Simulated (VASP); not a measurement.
# AlGaN2 (R3m) in VASP: G0W0 quasiparticle levels with LDA

Aim: the G0W0 quasiparticle levels of AlGaN2 with LDA.

All numbers are computed with VASP 6.6.1; they aren't measurements. Logs are shortened: lines on timing, memory, paths and dates and some standing lists are left out, and cuts for length are marked.

### Step 1. The cell of the first run

The structure is trigonal, space group R3m (No. 160). Conventional cell: a = 3.135 Å, b = 3.135 Å, c = 15.360 Å, α = 90.00°, β = 90.00°, γ = 120.00°. Al (site symmetry 3m) has 4 N at 1.88 to 1.91 Å within 2.5 Å. Within 2.6 Å of Ga (site symmetry 3m) lie 4 N at 1.93 to 1.96 Å. N (site symmetry 3m) has 3 Al at 1.91 Å and 1 Ga at 1.96 Å within 2.5 Å. N (site symmetry 3m) has 1 Al at 1.88 Å and 3 Ga at 1.93 Å within 2.5 Å.

### Step 2. G0W0 quasiparticle levels, LDA

Input file POSCAR:

```
AlGaN2
1.0
    1.5677238935      0.9051258119      5.1201613484
   -1.5677238935      0.9051258119      5.1201613484
    0.0000000000     -1.8102516238      5.1201613484
Al Ga N
1 1 2
Direct
    1.0002576467      0.0002576467      0.0002576467
    0.4997971947      0.4997971947      0.4997971947
    0.3723428200      0.3723428200      0.3723428200
    0.8776023386      0.8776023386      0.8776023386
```

Input file INCAR.step1:

```
SYSTEM = AlGaN2
PREC = Accurate
ENCUT = 500
EDIFF = 1E-8
ISMEAR = 0
SIGMA = 0.01
LREAL = .False.
LASPH = .True.
NELM = 80
ALGO = Normal
LWAVE = .True.
LCHARG = .False.
GGA = CA
```

Input file INCAR.step2:

```
SYSTEM = AlGaN2
PREC = Accurate
ENCUT = 500
EDIFF = 1E-8
ISMEAR = 0
SIGMA = 0.01
LREAL = .False.
LASPH = .True.
NELM = 1
ALGO = Exact
LWAVE = .True.
LCHARG = .False.
GGA = CA
NBANDS = 43
LOPTICS = .True.
ISTART = 1
```

Input file INCAR.step3:

```
SYSTEM = AlGaN2
PREC = Accurate
ENCUT = 500
EDIFF = 1E-8
ISMEAR = 0
SIGMA = 0.01
LREAL = .False.
LASPH = .True.
ALGO = EVGW0
LWAVE = .False.
LCHARG = .False.
GGA = CA
NELMGW = 1
NBANDS = 43
ENCUTGW = 60.0
NOMEGA = 48
PRECFOCK = Fast
ISTART = 1
NBANDSGW = 21
```

Input file KPOINTS:

```
regular mesh
0
Gamma
  4 4 4
  0 0 0
```

Potentials or basis: VASP PAW LDA potentials, release 64 (Al_GW, Ga_d_GW, N_GW).

Launch:

```console
> cat potpaw_LDA.64/Al_GW/POTCAR potpaw_LDA.64/Ga_d_GW/POTCAR potpaw_LDA.64/N_GW/POTCAR > POTCAR
> cp INCAR.step1 INCAR
> mpirun -np 1 vasp_std > vasp.out
> cp INCAR.step2 INCAR
> mpirun -np 1 vasp_std > vasp.out
> cp INCAR.step3 INCAR
> mpirun -np 1 vasp_std > vasp.out
```

OUTCAR:

```text
SYSTEM = AlGaN2
   PREC = Accurate
   ENCUT = 500
   EDIFF = 1E-8
   ISMEAR = 0
   LREAL = .False.
   LASPH = .True.
   GGA = CA
   NELMGW = 1
   ENCUTGW = 60.0
   PRECFOCK = Fast
   ISTART = 1

 ion  position               nearest neighbor table
   1  0.000  0.000  0.000-   4 1.88   3 1.91   3 1.91   3 1.91
   2  0.500  0.500  0.500-   4 1.93   4 1.93   4 1.93   3 1.96
   3  0.372  0.372  0.372-   1 1.91   1 1.91   1 1.91   2 1.96
   4  0.878  0.878  0.878-   1 1.88   2 1.93   2 1.93   2 1.93

  LATTYP: Found a trigonal (rhomboedric) cell.
 ALAT       =     5.4307516216
 COS(alpha) =     0.8333331339

  Lattice vectors:

 A1 = (   1.5677238935,   0.9051258119,   5.1201613484)
 A2 = (  -1.5677238935,   0.9051258119,   5.1201613484)
 A3 = (   0.0000000000,  -1.8102516238,   5.1201613484)

Analysis of symmetry for initial positions (statically):
=====================================================================
 Subroutine PRICEL returns:
 Original cell was already a primitive cell.

 Routine SETGRP: Setting up the symmetry group for a
 trigonal (rhombohedral) supercell.

 Subroutine GETGRP returns: Found  6 space group operations
 (whereof  6 operations were pure point group operations)
 out of a pool of 12 trial point group operations.

The static configuration has the point symmetry C_3v.

Analysis of symmetry for dynamics (positions and initial velocities):
=====================================================================
 Subroutine PRICEL returns:
 Original cell was already a primitive cell.

 Routine SETGRP: Setting up the symmetry group for a
 trigonal (rhombohedral) supercell.

 Subroutine GETGRP returns: Found  6 space group operations
 (whereof  6 operations were pure point group operations)
 out of a pool of 12 trial point group operations.

The dynamic configuration has the point symmetry C_3v.

 Subroutine INISYM returns: Found  6 space group operations
 (whereof  6 operations are pure point group operations),
 and found     1 'primitive' translations

----------------------------------------------------------------------------------------

                                     Primitive cell

  volume of cell :      43.5927

  direct lattice vectors                    reciprocal lattice vectors
     1.567723893  0.905125812  5.120161348     0.318933712  0.184136464  0.065102115
    -1.567723893  0.905125812  5.120161348    -0.318933712  0.184136464  0.065102115
     0.000000000 -1.810251624  5.120161348     0.000000000 -0.368272928  0.065102115

  length of vectors
     5.430751622  5.430751622  5.430751622     0.373982934  0.373982934  0.373982934

  position of ions in fractional coordinates (direct lattice)
     0.000257647  0.000257647  0.000257647
     0.499797195  0.499797195  0.499797195
     0.372342820  0.372342820  0.372342820
     0.877602339  0.877602339  0.877602339

  ion indices of the primitive-cell ions
   primitive index   ion index
                 1           1
                 2           2
                 3           3
                 4           4

----------------------------------------------------------------------------------------

 KPOINTS: regular mesh

Automatic generation of k-mesh.
 Grid dimensions read from file:
 generate k-points for:    4    4    4

 Generating k-lattice:

  Cartesian coordinates                     Fractional coordinates (reciprocal lattice)
     0.079733428  0.046034116  0.016275529     0.250000000 -0.000000000  0.000000000
    -0.079733428  0.046034116  0.016275529    -0.000000000  0.250000000  0.000000000
     0.000000000 -0.092068232  0.016275529     0.000000000  0.000000000  0.250000000

  Length of vectors
     0.093495734  0.093495734  0.093495734

  Shift w.r.t. Gamma in fractional coordinates (k-lattice)
     0.000000000  0.000000000  0.000000000

 Subroutine IBZKPT returns following result:
 ===========================================

 Found     13 irreducible k-points:

 Following reciprocal coordinates:
            Coordinates               Weight
  0.000000  0.000000  0.000000      1.000000
  0.250000 -0.000000  0.000000      6.000000
  0.500000 -0.000000  0.000000      3.000000
  0.250000  0.250000  0.000000      6.000000
  0.500000  0.250000 -0.000000     12.000000
 -0.250000  0.250000  0.000000      6.000000
  0.500000  0.500000  0.000000      3.000000
  0.250000  0.250000  0.250000      2.000000
  0.500000  0.250000  0.250000      6.000000
 -0.250000  0.250000  0.250000      6.000000
  0.500000  0.500000  0.250000      6.000000
 -0.250000  0.500000  0.250000      6.000000
  0.500000  0.500000  0.500000      1.000000
   k-points           NKPTS =     13   k-points in BZ     NKDIM =     64   number of bands    NBANDS=     43
   number of dos      NEDOS =    301   number of ions     NIONS =      4
   total plane-waves  NPLWV =  64000
   dimension x,y,z NGX =    40 NGY =   40 NGZ =   40
   dimension x,y,z NGXF=    80 NGYF=   80 NGZF=   80
   ions per type =               1   1   2
   NGX,Y,Z   is equivalent  to a cutoff of  12.24, 12.24, 12.24 a.u.
   NGXF,Y,Z  is equivalent  to a cutoff of  24.49, 24.49, 24.49 a.u.
 SYSTEM =  AlGaN2
   PREC   = accura    normal or accurate (medium, high low for compatibility)
   ISTART =      1    job   : 0-new  1-cont  2-samecut
   ICHARG =      0    charge: 1-file 2-atom 10-const
   ISPIN  =      1    spin polarized calculation?
   LNONCOLLINEAR =      F non collinear calculations
   LSORBIT =      F    spin-orbit coupling
   LASPH  =      T    aspherical Exc in radial PAW
   ENCUT  =  500.0 eV  36.75 Ry    6.06 a.u.   9.90  9.90  9.90*2*pi/ulx,y,z
   NELM   =     60;   NELMIN=  2; NELMDL=  0     # of ELM steps
   EDIFF  = 0.1E-07   stopping-criterion for ELM
   LREAL  =      F    real-space projection
   EDIFFG = 0.1E-06   stopping-criterion for IOM
   NSW    =      0    number of steps for IOM
   IBRION =     -1    ionic relax: 0-MD 1-quasi-New 2-CG
   NFREE  =      0    steps in history (QN), initial steepest desc. (CG)
   ISIF   =      0    stress and relaxation
   ISYM   =      3    0-nonsym 1-usesym 2-fastsym
   POTIM  = 0.5000    time-step for ionic-motion
   TEBEG  =    0.0;   TEEND  =   0.0 temperature during run
   PSTRESS=    0.0 pullay stress
   NELECT =      26.0000    total number of electrons
   NUPDOWN=      -1.0000    fix difference up-down
   EMIN   =  10.00;   EMAX   =-10.00  energy-range for DOS
   EFERMI =   0.00;   METHOD = LEGACY
   ISMEAR =     0;   SIGMA  =   0.01  broadening in eV -4-tet -1-fermi 0-gaus
   EFERMI_NEDOS =   21; number of points for ismear=-14 and -15
   IALGO  =     38    algorithm
   IMIX   =      4    mixing-type and parameters
     AMIX     =   0.40;   BMIX     =  1.00
     AMIX_MAG =   1.60;   BMIX_MAG =  1.00
  volume/ion in A,a.u.               =      10.90        73.54
  Fermi-wavevector in a.u.,A,eV,Ry     =   1.378039  2.604116 25.837343  1.898991
  Thomas-Fermi vector in A             =   2.503137
   LORBIT       =      0    0 simple, 1 ext, 2 COOP (PROOUT), +10 PAW based schemes
   GGA     = CA    functional components
   LHFCALC =     T    Hartree Fock is set to
   PRECFOCK=fast      Normal, Fast or Accurate (Low or Medium for compatibility)
   ENCUT4O =  -1.0   cutoff for four orbital integrals eV
   NKREDX  =     1    reduce k-point grid by
   NKREDY  =     1    reduce k-point grid by
   NKREDZ  =     1    reduce k-point grid by
   AEXX    =    1.0000 exact exchange contribution
   HFSCREEN=    0.0000 screening length (either q_TF or 0.3 A-1)
   HFSCREENC=   0.0000 screening length for correlation (either q_TF or 0.3 A-1)
   ENCUTFOCK=  -1.0 apply spherical cutoff to Coloumb kernel
   IVDW    =     0    specifies the selected vdW correction
   LEPSILON=     F    determine dielectric tensor
   LRPA    =     F    only Hartree local field effects (RPA)
   LRPAFORCE           =     F    calculate RPA forces
   ENCUTGW             =  60.0    cutoff for response function in eV
   ENCUTGWSOFT         =  48.0    soft cutoff for Coulomb kernel in GW response function in eV
   ENCUTLF             =  -1.0    cutoff for local field effects
   NELMGW              =     1    number of iterations in solving QP/BSE equation
   NELMHF              =     1    number of iterations in the inner HF iteration
   NKREDLFX            =     1    NKREDLFY  =   1   NKREDLFZ  =   1
 non-spin polarized calculation
 Gauss-broadening in eV      SIGMA  =   0.01
  energy-cutoff  :      500.00
  volume of cell :       43.59
 maximum number of plane-waves:      1124
  NGX = 24; NGY = 24; NGZ = 24
   NGX = 19   NGY = 19   NGZ = 19
 maximum number of plane-waves:        52
 NGX is ok and might be reduce to    14

 QP shifts <psi_nk| G(iteration)W_0 |psi_nk>: iteration 1
 for sc-GW calculations column KS-energies equals QP-energies in previous step
 and V_xc(KS)=  KS-energies - (<T + V_ion + V_H > + <T+V_H+V_ion>^1  + <V_x>^1)

 k-point   1 :       0.0000    0.0000    0.0000
  band No.  KS-energies  QP-energies   sigma(KS)   V_xc(KS)     V^pw_x(r,r')   Z            occupation Imag(sigma)

      1     -10.4946     -11.4230     -16.1278     -14.7863     -24.4869       0.6921       2.0000       1.2366
      2      -9.3187     -11.6948     -21.9352     -18.6253     -30.0220       0.7179       2.0000       0.6724
      3      -8.3253     -12.3881     -27.2036     -21.7233     -34.8524       0.7414       2.0000       0.2383
      4      -8.3253     -12.3881     -27.2036     -21.7233     -34.8524       0.7414       2.0000       0.2383
      5      -8.0549     -12.2607     -27.6074     -21.9675     -35.1578       0.7457       2.0000       0.1825
      6      -8.0549     -12.2607     -27.6074     -21.9675     -35.1578       0.7457       2.0000       0.1825
[... 13 lines left out ...]
     20      16.1246      17.9314      -8.7159     -10.9745      -4.3619       0.8000       0.0000      -0.1271
     21      16.1590      17.9877      -8.9885     -11.2878      -4.5769       0.7953       0.0000      -0.1396

 k-point   2 :       0.2500   -0.0000    0.0000
  band No.  KS-energies  QP-energies   sigma(KS)   V_xc(KS)     V^pw_x(r,r')   Z            occupation Imag(sigma)

      1      -9.8996     -11.2257     -18.0906     -16.2017     -26.3706       0.7020       2.0000       1.0176
      2      -9.1443     -11.5852     -22.1689     -18.7650     -30.2221       0.7171       2.0000       0.6535
      3      -8.2339     -12.3313     -27.3612     -21.8365     -35.0089       0.7417       2.0000       0.2353
      4      -8.1979     -12.1559     -26.7649     -21.4188     -34.3436       0.7403       2.0000       0.2452
      5      -8.0563     -12.0174     -26.7237     -21.4061     -34.2907       0.7449       2.0000       0.2544
      6      -8.0480     -12.2602     -27.6075     -21.9661     -35.1566       0.7467       2.0000       0.1811
[... 13 lines left out ...]
     20      16.5999      18.5606     -10.0392     -12.5261      -5.5655       0.7884       0.0000      -0.1753
     21      17.2966      19.0575      -9.1404     -11.3822      -4.3869       0.7855       0.0000      -0.2089
[... 233 lines left out ...]
      5      -8.0648     -12.2417     -27.4718     -21.8770     -35.0255       0.7466       2.0000       0.1920
      6      -7.3297      -9.7148     -22.1731     -18.8986     -29.8623       0.7284       2.0000       0.5711
[... 13 lines left out ...]
     20      17.4574      19.3204      -9.8080     -12.1928      -5.0171       0.7812       0.0000      -0.2307
     21      17.5913      19.5020     -10.0977     -12.5551      -5.2486       0.7776       0.0000      -0.2417

 k-point  13 :       0.5000    0.5000    0.5000
  band No.  KS-energies  QP-energies   sigma(KS)   V_xc(KS)     V^pw_x(r,r')   Z            occupation Imag(sigma)

      1     -10.0323     -11.3385     -18.0296     -16.1662     -26.3268       0.7010       2.0000       1.0076
      2      -9.5397     -10.6431     -17.0690     -15.5097     -25.2627       0.7076       2.0000       1.1208
      3      -8.3257     -12.3764     -27.2020     -21.7227     -34.8511       0.7393       2.0000       0.2383
      4      -8.3257     -12.3764     -27.2020     -21.7227     -34.8511       0.7393       2.0000       0.2383
      5      -8.0543     -12.2714     -27.6092     -21.9695     -35.1600       0.7478       2.0000       0.1824
      6      -8.0543     -12.2714     -27.6092     -21.9695     -35.1600       0.7478       2.0000       0.1824
[... 13 lines left out ...]
     20      16.2775      18.0108      -8.5796     -10.7553      -4.1031       0.7966       0.0000      -0.1484
     21      16.2775      18.0108      -8.5796     -10.7553      -4.1031       0.7966       0.0000      -0.1484
```

Run time: 5 min. Hardware: 1 thread of AMD EPYC 9R45 (Zen 5), shared host; peak memory 0.47 GiB.

What came out:

- Quasiparticle gap: 3.93 eV
- Least direct quasiparticle gap: 3.93 eV
- Band gap of the starting levels on the mesh: 2.74 eV
- Least direct gap of the starting levels on the mesh: 2.74 eV

Caveat: the k points lie up to 0.59 Å⁻¹ apart; bands, screening cutoff and mesh are small and nothing is extrapolated, so the quasiparticle values aren't converged.
